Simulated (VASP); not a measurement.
A run of VASP 6.6.1 is set up as follows.

The input INCAR:

```
PREC = Accurate
ENCUT = 400
EDIFF = 1E-6
ISMEAR = 0
SIGMA = 0.04
LREAL = F
LASPH = T
NELM = 120
ALGO = Normal
ISIF = 2
LWAVE = F
LCHARG = T
LDIPOL = T
IDIPOL = 3
DIPOL = 0.5 0.5 0.382
GGA = PS
IVDW = 13
LELF = T
LVHAR = T
LVACPOTAV = T
NBANDS = 20
GGA_COMPAT = F
NELMDL = -8
```

File KPOINTS:

```
Automatic mesh
0
Gamma
  12 12 1
```

Contents of POSCAR:

```
WSe2
1.0
    3.2936231415      0.0000000000      0.0000000000
   -1.6468115707      2.8523613110      0.0000000000
    0.0000000000      0.0000000000     24.4200000000
Se W
2 1
Direct
    0.6666666667      0.3333333333      0.3135758533
    0.6666666667      0.3333333333      0.4497344227
    0.3333333333      0.6666666667      0.3816264481
```

Potentials or basis: VASP PAW PBE potentials, release 64 (Se, W_sv).

Command:

```console
$ cat potpaw_PBE.64/Se/POTCAR potpaw_PBE.64/W_sv/POTCAR > POTCAR
$ mpirun -np 1 vasp_std > vasp.out
```

Question: Predict the largest force.

Answer: 0.049 eV/Å.

Question: Predict the band gap on the k mesh.

Answer: 1.59 eV.

Question: Estimate the dispersion energy per atom.

Answer: -0.190 eV.

Forces on the atoms (eV/Å):
```
Se   0.000  0.000 -0.049
Se   0.000  0.000  0.028
W    0.000  0.000  0.021
```

Caveat: the PAW data sets were made with another functional, which shifts forces and pressure a little; spin-orbit coupling is left out, which moves the levels of the heavy elements.

Cost: the PBEsol+D4 single point behind this (3 atoms in its input) took 1.8 min of wall time on one MPI rank of Intel Xeon 8481C. The host was shared with other jobs.
